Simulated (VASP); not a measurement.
Input of a VASP 6.6.1 run:

The input INCAR:

```
ALGO = Normal ; EDIFF = 1E-6
ENCUT = 600 ; GGA = PE
GGA_COMPAT = False ; ISIF = 2
ISMEAR = 0 ; LASPH = True
LCHARG = False ; LMAXMIX = 6
LREAL = False ; LWAVE = False
NBANDS = 14 ; NELM = 200
PREC = Accurate ; SIGMA = 0.1
```

The input KPOINTS:

```
k-points
0
Gamma
  18 18 18
```

Contents of POSCAR:

```
HoO
1.0
    3.2390161428      0.0000000000      0.0000000000
   -1.6195080714      2.8050702630      0.0000000000
    0.0000000000      0.0000000000      3.0991777797
Ho O
1 1
Direct
    0.6666666667      0.3333333333      0.0000000000
    0.0000000000      0.0000000000      0.5000000000
```

Potentials or basis: VASP PAW PBE potentials, release 64 (Ho_3, O), 4f in core.

Launch:

```bash
$ cat potpaw_PBE.64/Ho_3/POTCAR potpaw_PBE.64/O/POTCAR > POTCAR
$ mpirun -np 1 vasp_std > vasp.out
```

Q: What does it give for the band gap on the k mesh?

A: Zero (an odd number of electrons rules out a gap without spin polarisation).

Q: Estimate the pressure.

A: 0.9 GPa.

Caveat: spin-orbit coupling is left out, which moves the levels of the heavy elements; the 4f electrons are frozen in the core, so they carry no moment and show no levels; an odd number of electrons without spin polarisation forces a metal; a magnetic or distorted state may lie lower; the run has no spin polarisation. With open d or f shells a metallic result of PBE can be an artefact of self-interaction; +U or a hybrid may open a gap.

Timing: the PBE single point behind this (2 atoms in its input) needed 85 s of wall time on one MPI rank of AMD EPYC 9R45 (Zen 5). The host was shared with other jobs.
